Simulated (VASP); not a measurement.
# Cs in VASP: notebook

Runs on Cs. Level: PBE. Tasks: single point.

All numbers are computed with VASP 6.6.1; they aren't measurements. Logs are shortened: lines on timing, memory, paths and dates and some standing lists are left out, and cuts for length are marked.

## (1) The cell of the first run

The structure is tetragonal, space group I4/mmm (No. 139). The conventional cell has a = 5.985 Å, b = 5.985 Å, c = 6.045 Å, α = 90.00°, β = 90.00°, γ = 90.00°.

## (2) Single point, PBE (x and y stretched by -1 %, z held)

Input file INCAR:

```
SYSTEM = Cs
PREC = Accurate
ENCUT = 520
EDIFF = 1E-6
ISMEAR = -1
SIGMA = 0.05
LREAL = .FALSE.
LASPH = .TRUE.
NELM = 60
ALGO = Normal
ISIF = 2
LWAVE = .FALSE.
LCHARG = .FALSE.
GGA = PE
NBANDS = 10
```

Input file KPOINTS:

```
Automatic mesh
0
G
  9 9 9
  0 0 0
```

Input file POSCAR:

```
Cs
1.0
   -2.9922750000      2.9922750000      3.0225000000
    2.9922750000     -2.9922750000      3.0225000000
    2.9922750000      2.9922750000     -3.0225000000
Cs
1
Direct
    0.0000000000      0.0000000000      0.0000000000
```

Potentials or basis: VASP PAW PBE potentials, release 64 (Cs_sv).

The run is started by

```sh
> cat potpaw_PBE.64/Cs_sv/POTCAR > POTCAR
> mpirun -np 1 vasp_std > vasp.out
```

OUTCAR:

```text
SYSTEM = Cs
   PREC = Accurate
   ENCUT = 520
   EDIFF = 1E-6
   ISMEAR = -1
   LREAL = .FALSE.
   LASPH = .TRUE.
   NELM = 60
   ISIF = 2
   GGA = PE

 ion  position               nearest neighbor table
   1  0.000  0.000  0.000-

  LATTYP: Found a body centered tetragonal cell.
 ALAT       =     5.9845500000
 C/A-ratio  =     1.0101010101

  Lattice vectors:

 A1 = (  -2.9922750000,   2.9922750000,   3.0225000000)
 A2 = (   2.9922750000,  -2.9922750000,   3.0225000000)
 A3 = (   2.9922750000,   2.9922750000,  -3.0225000000)

Analysis of symmetry for initial positions (statically):
=====================================================================
 Subroutine PRICEL returns:
 Original cell was already a primitive cell.

 Routine SETGRP: Setting up the symmetry group for a
 body centered tetragonal supercell.

 Subroutine GETGRP returns: Found 16 space group operations
 (whereof 16 operations were pure point group operations)
 out of a pool of 16 trial point group operations.

The static configuration has the point symmetry D_4h.

Analysis of symmetry for dynamics (positions and initial velocities):
=====================================================================
 Subroutine PRICEL returns:
 Original cell was already a primitive cell.

 Routine SETGRP: Setting up the symmetry group for a
 body centered tetragonal supercell.

 Subroutine GETGRP returns: Found 16 space group operations
 (whereof 16 operations were pure point group operations)
 out of a pool of 16 trial point group operations.

The dynamic configuration has the point symmetry D_4h.

 Subroutine INISYM returns: Found 16 space group operations
 (whereof 16 operations are pure point group operations),
 and found     1 'primitive' translations

----------------------------------------------------------------------------------------

                                     Primitive cell

  volume of cell :     108.2503

  direct lattice vectors                    reciprocal lattice vectors
    -2.992275000  2.992275000  3.022500000     0.000000000  0.167096941  0.165425972
     2.992275000 -2.992275000  3.022500000     0.167096941  0.000000000  0.165425972
     2.992275000  2.992275000 -3.022500000     0.167096941  0.167096941  0.000000000

  length of vectors
     5.200281300  5.200281300  5.200281300     0.235132176  0.235132176  0.236310761

  position of ions in fractional coordinates (direct lattice)
     0.000000000  0.000000000  0.000000000

  ion indices of the primitive-cell ions
   primitive index   ion index
                 1           1

----------------------------------------------------------------------------------------

 KPOINTS: Automatic mesh

Automatic generation of k-mesh.
 Grid dimensions read from file:
 generate k-points for:    9    9    9

 Generating k-lattice:

  Cartesian coordinates                     Fractional coordinates (reciprocal lattice)
     0.000000000  0.018566327  0.018380664     0.111111111  0.000000000  0.000000000
     0.018566327  0.000000000  0.018380664     0.000000000  0.111111111  0.000000000
     0.018566327  0.018566327  0.000000000     0.000000000  0.000000000  0.111111111

  Length of vectors
     0.026125797  0.026125797  0.026256751

  Shift w.r.t. Gamma in fractional coordinates (k-lattice)
     0.000000000  0.000000000  0.000000000

 Subroutine IBZKPT returns following result:
 ===========================================

 Found     75 irreducible k-points:

 Following reciprocal coordinates:
            Coordinates               Weight
  0.000000  0.000000  0.000000      1.000000
  0.111111  0.000000  0.000000      8.000000
  0.222222 -0.000000  0.000000      8.000000
  0.333333  0.000000  0.000000      8.000000
  0.444444 -0.000000  0.000000      8.000000
  0.111111  0.111111  0.000000      8.000000
[... 16 lines left out ...]
 -0.333333  0.333333  0.000000      4.000000
  0.444444  0.444444  0.000000      8.000000
 [... further k-points ...]
   k-points           NKPTS =     75   k-points in BZ     NKDIM =     75   number of bands    NBANDS=     10
   number of dos      NEDOS =    301   number of ions     NIONS =      1
   total plane-waves  NPLWV =  64000
   dimension x,y,z NGX =    40 NGY =   40 NGZ =   40
   dimension x,y,z NGXF=    80 NGYF=   80 NGZF=   80
   ions per type =               1
   NGX,Y,Z   is equivalent  to a cutoff of  12.79, 12.79, 12.79 a.u.
   NGXF,Y,Z  is equivalent  to a cutoff of  25.57, 25.57, 25.57 a.u.
 SYSTEM =  Cs
   PREC   = accura    normal or accurate (medium, high low for compatibility)
   ISTART =      0    job   : 0-new  1-cont  2-samecut
   ICHARG =      2    charge: 1-file 2-atom 10-const
   ISPIN  =      1    spin polarized calculation?
   LNONCOLLINEAR =      F non collinear calculations
   LSORBIT =      F    spin-orbit coupling
   LASPH  =      T    aspherical Exc in radial PAW
   ENCUT  =  520.0 eV  38.22 Ry    6.18 a.u.   9.67  9.67  9.67*2*pi/ulx,y,z
   NELM   =     60;   NELMIN=  2; NELMDL= -5     # of ELM steps
   EDIFF  = 0.1E-05   stopping-criterion for ELM
   LREAL  =      F    real-space projection
   EDIFFG = 0.1E-04   stopping-criterion for IOM
   NSW    =      0    number of steps for IOM
   IBRION =     -1    ionic relax: 0-MD 1-quasi-New 2-CG
   NFREE  =      0    steps in history (QN), initial steepest desc. (CG)
   ISIF   =      2    stress and relaxation
   ISYM   =      2    0-nonsym 1-usesym 2-fastsym
   POTIM  = 0.5000    time-step for ionic-motion
   TEBEG  =    0.0;   TEEND  =   0.0 temperature during run
   PSTRESS=    0.0 pullay stress
   NELECT =       9.0000    total number of electrons
   NUPDOWN=      -1.0000    fix difference up-down
   EMIN   =  10.00;   EMAX   =-10.00  energy-range for DOS
   EFERMI =   0.00;   METHOD = LEGACY
   ISMEAR =    -1;   SIGMA  =   0.05  broadening in eV -4-tet -1-fermi 0-gaus
   EFERMI_NEDOS =   21; number of points for ismear=-14 and -15
   IALGO  =     38    algorithm
   IMIX   =      4    mixing-type and parameters
     AMIX     =   0.40;   BMIX     =  1.00
     AMIX_MAG =   1.60;   BMIX_MAG =  1.00
  volume/ion in A,a.u.               =     108.25       730.51
  Fermi-wavevector in a.u.,A,eV,Ry     =   0.714517  1.350241  6.946244  0.510535
  Thomas-Fermi vector in A             =   1.802437
   LORBIT       =      0    0 simple, 1 ext, 2 COOP (PROOUT), +10 PAW based schemes
   GGA     = PE    functional components
   LHFCALC =     F    Hartree Fock is set to
   AEXX    =    0.0000 exact exchange contribution
   IVDW    =     0    specifies the selected vdW correction
   LEPSILON=     F    determine dielectric tensor
   LRPA    =     F    only Hartree local field effects (RPA)
 non-spin polarized calculation
  energy-cutoff  :      520.00
  volume of cell :      108.25
 maximum number of plane-waves:      2935
   NGX = 19   NGY = 19   NGZ = 19

 number of electron       8.9999998 magnetization

 Free energy of the ion-electron system (eV)
  ---------------------------------------------------
  ext. energy  EPLUGINS =         0.00000000
  ---------------------------------------------------
  free energy    TOTEN  =        -0.85306826 eV

  energy without entropy =       -0.84325003  energy(sigma->0) =       -0.84815915

 E-fermi :   0.6112     XC(G=0):  -5.5617

 val. band max:        0.5946060072   @ k =  -0.2222  -0.3333   0.1111
 cond. band min:       0.6122325548   @ k =  -0.2222   0.4444   0.1111
 fundamental gap:      0.0176265476
 Fermi energy:         0.6112446067

 k-point     1 :       0.0000    0.0000    0.0000
  band No.  band energies     occupation
      1     -23.2168      2.00000
      2      -9.9495      2.00000
      3      -9.9495      2.00000
      4      -9.9495      2.00000
      5      -1.1302      2.00000
      6       3.1246      0.00000
      7       3.1246      0.00000
      8       3.1680      0.00000
      9       4.0085      0.00000
     10       4.0710      0.00000

 k-point     2 :       0.1111    0.0000    0.0000
  band No.  band energies     occupation
      1     -23.2157      2.00000
      2      -9.9700      2.00000
      3      -9.9560      2.00000
      4      -9.9495      2.00000
      5      -0.9860      2.00000
      6       2.9824      0.00000
      7       2.9950      0.00000
      8       3.2934      0.00000
      9       3.8237      0.00000
     10       4.0304      0.00000

 k-point     3 :       0.2222   -0.0000    0.0000
  band No.  band energies     occupation
      1     -23.2131      2.00000
      2     -10.0210      2.00000
      3      -9.9723      2.00000
      4      -9.9495      2.00000
      5      -0.5819      2.00000
      6       2.4891      0.00000
      7       2.6937      0.00000
      8       3.7220      0.00000
      9       3.8318      0.00000
     10       4.0270      0.00000

 k-point     4 :       0.3333    0.0000    0.0000
  band No.  band energies     occupation
      1     -23.2101      2.00000
      2     -10.0773      2.00000
      3      -9.9907      2.00000
      4      -9.9496      2.00000
      5      -0.0101      1.99999
      6       1.9716      0.00000
      7       2.4273      0.00000
      8       3.9618      0.00000
      9       4.1572      0.00000
     10       4.4077      0.00000
[... 222 lines left out ...]
 k-point    22 :      -0.4444    0.3333   -0.0000
  band No.  band energies     occupation
      1     -23.2085      2.00000
      2     -10.0952      2.00000
      3     -10.0036      2.00000
      4      -9.9579      2.00000
      5       0.3913      1.97573
      6       1.7684      0.00000
      7       2.2346      0.00000
      8       3.8584      0.00000
      9       4.3987      0.00000
     10       4.7824      0.00000

 k-point    23 :      -0.3333    0.3333    0.0000
  band No.  band energies     occupation
      1     -23.2100      2.00000
      2     -10.0770      2.00000
      3      -9.9918      2.00000
      4      -9.9505      2.00000
      5       0.0004      1.99999
      6       1.9863      0.00000
      7       2.3855      0.00000
      8       4.0162      0.00000
      9       4.1482      0.00000
     10       4.3900      0.00000

 k-point    24 :       0.4444    0.4444    0.0000
  band No.  band energies     occupation
      1     -23.2075      2.00000
      2     -10.1110      2.00000
      3     -10.0116      2.00000
      4      -9.9582      2.00000
      5       0.7407      0.13977
      6       1.5479      0.00000
      7       2.1613      0.00000
      8       3.7877      0.00000
      9       4.5300      0.00000
     10       5.2301      0.00000

 [... further k-points ...]

------------------------ aborting loop because EDIFF is reached ----------------------------------------

  FORCE on cell =-STRESS in cart. coord.  units (eV):
  Direction    XX          YY          ZZ          XY          YZ          ZX
  --------------------------------------------------------------------------------------
  -------------------------------------------------------------------------------------
  Total        0.1107842      0.1107842      0.1095486      0.0000000      0.0000000      0.0000000
  in kB        1.6396798      1.6396798      1.6213930      0.0000000      0.0000000      0.0000000
  external PRESSURE =       1.6335842 kB  Pullay stress =       0.0000000 kB

 VOLUME and BASIS-vectors are now :
 -----------------------------------------------------------------------------
  energy-cutoff  :      520.00
  volume of cell :      108.25
      direct lattice vectors                 reciprocal lattice vectors
    -2.992275000  2.992275000  3.022500000     0.000000000  0.167096941  0.165425972
     2.992275000 -2.992275000  3.022500000     0.167096941  0.000000000  0.165425972
     2.992275000  2.992275000 -3.022500000     0.167096941  0.167096941  0.000000000

 POSITION                                       TOTAL-FORCE (eV/Angst)
 -----------------------------------------------------------------------------------
      0.00000      0.00000      0.00000        -0.000000     -0.000000     -0.000000
 -----------------------------------------------------------------------------------
    total drift:                               -0.000000     -0.000000     -0.000000

  FREE ENERGIE OF THE ION-ELECTRON SYSTEM (eV)
  ---------------------------------------------------
  free  energy   TOTEN  =        -0.8530682640 eV

  energy  without entropy=       -0.8432500293  energy(sigma->0) =       -0.84815915
```

Wall time 24 s (1 thread of Intel Xeon 6975P-C (Granite Rapids), shared host); peak memory 0.26 GiB.

Results:

| Property | Result |
| --- | --- |
| Free energy | -0.8531 eV |
| Pressure | 0.2 GPa |
| Band gap on the k mesh | zero (an odd number of electrons rules out a gap without spin polarisation) |

Caveat: the cell differs from its parent crystal (x and y stretched by -1 %, z held); spin-orbit coupling is left out, which moves the levels of the heavy elements.

## (3) Single point, PBE

This run uses another cell than the first one, of 110.45 Å³/atom.

Input file INCAR:

```
SYSTEM = Cs
PREC = Accurate ; ENCUT = 520
EDIFF = 1E-6 ; ISMEAR = -1
SIGMA = 0.05 ; LREAL = .FALSE.
LASPH = .TRUE. ; NELM = 60
ALGO = Normal ; ISIF = 2
LWAVE = .FALSE. ; LCHARG = .FALSE.
GGA = PE ; NBANDS = 10
```

Input file KPOINTS:

```
regular mesh
0
G
  13 13 13
  0 0 0
```

Input file POSCAR:

```
Cs
1.0
   -3.0225000000      3.0225000000      3.0225000000
    3.0225000000     -3.0225000000      3.0225000000
    3.0225000000      3.0225000000     -3.0225000000
Cs
1
Direct
    0.0000000000      0.0000000000      0.0000000000
```

Potentials or basis: VASP PAW PBE potentials, release 64 (Cs_sv).

The run is started by

```sh
> cat potpaw_PBE.64/Cs_sv/POTCAR > POTCAR
> mpirun -np 1 vasp_std > vasp.out
```

Run time: 26 s. Hardware: 1 thread of Intel Xeon 6975P-C (Granite Rapids), shared host; peak memory 0.28 GiB.

The run converged. Its results:

```
Free energy            : -0.8539 eV
Pressure               : 0.1 GPa
Band gap on the k mesh : zero (an odd number of electrons rules out a gap without spin polarisation)
```

Levels at points of the mesh, in eV from the Fermi level:
| k point | band 1 | band 2 | band 3 | band 4 | band 5 | band 6 | band 7 | band 8 |
| --- | --- | --- | --- | --- | --- | --- | --- | --- |
| (0.00, 0.00, 0.00) | -23.85 | -10.58 | -10.58 | -10.58 | -1.73 | 2.51 | 2.51 | 2.51 |

Caveat: spin-orbit coupling is left out, which moves the levels of the heavy elements.

## (4) Single point, PBE (equal xy, yz and zx shear strains of +3 %)

Input file INCAR:

```
SYSTEM = Cs
PREC = Accurate
ENCUT = 520
EDIFF = 1E-6
ISMEAR = -1
SIGMA = 0.05
LREAL = .False.
LASPH = .True.
NELM = 80
ALGO = Normal
ISIF = 2
LWAVE = .False.
LCHARG = .True.
GGA = PE
LELF = .True.
LVHAR = .True.
NBANDS = 10
```

Input file KPOINTS:

```
Automatic mesh
0
Gamma
  9 9 9
  0 0 0
```

Input file POSCAR:

```
Cs
1.0
   -2.9318250000      3.0225000000      3.0225000000
    3.0225000000     -2.9318250000      3.0225000000
    3.0225000000      3.0225000000     -2.9318250000
Cs
1
Direct
    0.0000000000      0.0000000000      0.0000000000
```

The run is started by

```sh
> cat potpaw_PBE.64/Cs_sv/POTCAR > POTCAR
> mpirun -np 1 vasp_std > vasp.out
```

Run time: 27 s. Hardware: 1 thread of Intel Xeon 6975P-C (Granite Rapids), shared host; peak memory 0.27 GiB.

The run converged. Its results:

```
Free energy            : -0.8534 eV
Pressure               : 0.1 GPa
Band gap on the k mesh : zero (an odd number of electrons rules out a gap without spin polarisation)
```

Stress tensor (GPa, compression positive):
```
 0.12 -0.05 -0.05
-0.05  0.12 -0.05
-0.05 -0.05  0.12
```

Levels at points of the mesh, in eV from the Fermi level:
| k point | band 1 | band 2 | band 3 | band 4 | band 5 | band 6 | band 7 | band 8 | band 9 |
| --- | --- | --- | --- | --- | --- | --- | --- | --- | --- |
| (0.00, 0.00, 0.00) | -23.84 | -10.58 | -10.57 | -10.57 | -1.72 | 2.43 | 2.43 | 2.65 | 3.43 |

Caveat: the cell differs from its parent crystal (equal xy, yz and zx shear strains of +3 %); spin-orbit coupling is left out, which moves the levels of the heavy elements.

## (5) The runs side by side

```tsv
cell	k mesh	gap on the mesh (eV)	pressure (GPa)
a = 5.200 Å, angles 109.7, 109.7, 108.9°, 1 atom	9 × 9 × 9	none	0.2
a = 5.235 Å, angles 109.5°, 1 atom	13 × 13 × 13	none	0.1
a = 5.183 Å, angles 108.6°, 1 atom	9 × 9 × 9	none	0.1
```

Alike in all rows: task single point; level PBE; potentials or basis VASP PAW PBE potentials, release 64 (Cs_sv); no spin polarisation; cutoff (eV) 520; smearing fermi-dirac 0.05 eV.

Caveats: spin-orbit coupling is left out, which moves the levels of the heavy elements.

Total energies depend on the potentials used, so only differences within one code and one set of settings carry meaning.

The gap in the log of VASP goes by the Fermi energy; the results here count the filled bands.